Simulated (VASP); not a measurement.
Wanted: the native input for a VASP 6.6.1 run.

- Task: single point
- Functional: PBE
- Potentials or basis: VASP PAW PBE potentials, release 64 (Al, Ru_pv)
- Cutoff: 500 eV
- k mesh: 3 × 3 × 5
- Occupations: gaussian, width 0.2 eV
- Spin: no spin polarisation
- Dipole correction: no
- Further INCAR settings: ALGO = Normal; EDIFF = 1e-06; NBANDS = 36

The structure of Al4Ru3 lies in POSCAR:

```
Al4Ru3
1.0
    3.9870126054     -4.7244933936      0.0000000000
    3.9870126054      4.7244933936      0.0000000000
    0.0000000000      0.0000000000      2.9354668343
Al Ru
4 3
Direct
    0.7092416624      0.2907583376      0.5000000000
    0.7293968783      0.7293968783      0.0000000000
    0.2907583376      0.7092416624      0.5000000000
    0.2706031217      0.2706031217      0.0000000000
    0.0000000000      0.5000000000      0.0000000000
    0.0000000000      0.0000000000      0.5000000000
    0.5000000000      0.0000000000      0.0000000000
```

The cell was generated, and may not be a known phase.

One way to write it, as run:

INCAR

```
PREC = Accurate
ENCUT = 500
EDIFF = 1E-6
ISMEAR = 0
SIGMA = 0.2
LREAL = False
LASPH = True
NELM = 120
ALGO = Normal
ISIF = 2
LWAVE = False
LCHARG = True
GGA = PE
LELF = True
LVHAR = True
NBANDS = 36
GGA_COMPAT = False
```

KPOINTS

```
Automatic mesh
0
Gamma
  3 3 5
```

Potentials or basis: VASP PAW PBE potentials, release 64 (Al, Ru_pv).

Run with:

```bash
$ cat potpaw_PBE.64/Al/POTCAR potpaw_PBE.64/Ru_pv/POTCAR > POTCAR
$ mpirun -np 1 vasp_std > vasp.out
```

Results of the run:

```json
{
 "Pressure": "-0.1 GPa",
 "Largest force": "0.031 eV/Å",
 "Band gap on the k mesh": "zero (bands 27 and 28 overlap by 0.25 eV)"
}
```

Caveat: the k points lie up to 0.43 Å⁻¹ apart.

Wall time 54 s on 1 thread of Intel Xeon 8481C, with other jobs on the host, peak memory 0.23 GiB.
